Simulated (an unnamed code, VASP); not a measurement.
# CaTa3 in VASP and in the unnamed code

```xyz
4
Lattice="4.2447 0.0000 0.0000 0.0000 4.2447 0.0000 0.0000 0.0000 4.2447" Properties=species:S:1:pos:R:3 pbc="T T T"
Ca    0.0000    0.0000    0.0000
Ta    0.0000    2.1223    2.1223
Ta    2.1223    0.0000    2.1223
Ta    2.1223    2.1223    0.0000
```

Alike in both runs: task relaxation of cell and atoms; functional PBE; k mesh 4 × 4 × 4; occupations gaussian, width 0.1 eV; no spin polarisation.

|  | VASP | unnamed code |
| --- | --- | --- |
| version | VASP 6.6.1 | unnamed code |
| potentials or method | VASP PAW PBE potentials, release 64 (Ca_sv, Ta_pv) | scalar-relativistic, plane waves, PAW |
| plane-wave cutoff (eV) | 600 | 420 |
| valence electrons in the cell | 43 | 49 |

VASP gave:

```
gap on the k mesh at the Fermi level, each at its own relaxed structure (eV)  : none
relaxed volume (Å³/atom)                                                      : 20.61
relaxed length of the cell vector where the two differ most in proportion (Å) : 4.352
```

Q: Estimate the unnamed code's values.

A: gap on the k mesh at the Fermi level, each at its own relaxed structure (eV): none; relaxed volume (Å³/atom): 20.55; relaxed length of the cell vector where the two differ most in proportion (Å): 4.348.

A gap of «none» marks a metal or a gap that the smearing closes. VASP's potentials hold 43 valence electrons a cell and the unnamed code's 49, so a difference there can come from the potentials and not from the codes.

The k mesh is coarse, so the values compare programs but aren't converged. Spin-orbit coupling is off throughout.

How long it took:

|  | VASP | unnamed code |
| --- | --- | --- |
| wall time | not given | 8.4 s |
| run on | 1 core | 1 thread |
| processor | Intel Xeon 6975P-C (Granite Rapids) | Arm Neoverse V1 |
| launch command | `mpirun -np 1 vasp_std > vasp.out` | `dft run input.yaml --threads 1 --pin off --max-ram 2560MiB --backend cpu --events-out ev --progress --plain --runs-dir out` |

Each time is that of a single run on a shared host, so it is rough. The unnamed code's time covers its whole relaxation, of 5 steps. The unnamed code was a development build. These times show the scale of the cost.
